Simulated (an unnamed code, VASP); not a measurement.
## Sr2TeS: VASP beside the unnamed code

```
S Te Sr
1.0
     2.24653    1.29703    7.40094
    -2.24653    1.29703    7.40094
     0.00000   -2.59407    7.40094
S Te Sr
1 1 2
Direct
  0.00000 0.00000 0.00000
  0.50000 0.50000 0.50000
  0.25778 0.25778 0.25778
  0.74222 0.74222 0.74222
```

Alike in both runs: task single point; functional PBE; k mesh 4 × 4 × 4; no spin polarisation.

```csv
,VASP,unnamed code
version,VASP 6.6.1,unnamed code
potentials or method,"VASP PAW PBE potentials, release 64 (S, Te, Sr_sv)","plane waves, PAW"
plane-wave cutoff (eV),520,420
occupations,"gaussian, width 0.01 eV",fixed
valence electrons in the cell,32,42
```

|  | VASP | unnamed code | unnamed code less VASP |
| --- | --- | --- | --- |
| gap on the k mesh at the Fermi level (eV) | 1.67 | 1.69 | +0.021 |
| pressure (GPa) | 0.4 | 0.3 | -0.12 |
| rms of the force components (eV/Å) | 0.004 | 0.003 | -0.0012 |

Atom by atom the forces differ by 0.001 eV/Å (rms over components). VASP's potentials hold 32 valence electrons a cell and the unnamed code's 42, so a difference there can come from the potentials and not from the codes.

Neither program's run includes spin-orbit coupling.

Run times:

|  | VASP | unnamed code |
| --- | --- | --- |
| wall time | not given | 1.8 s |
| run on | 1 core | 4 threads |
| processor | Intel Xeon Platinum 8488C (Sapphire Rapids) | Arm Neoverse V1 |
| launch command | `mpirun -np 1 vasp_std > vasp.out` | `dft run input.yaml --threads 4 --pin off --max-ram 3686MiB --backend cpu --events-out ev --progress --plain --runs-dir out` |

Each run was timed once on a host shared with other jobs, which can slow it. A time includes anything else that the run computed. The unnamed code was a development build. These times show the scale of the cost.
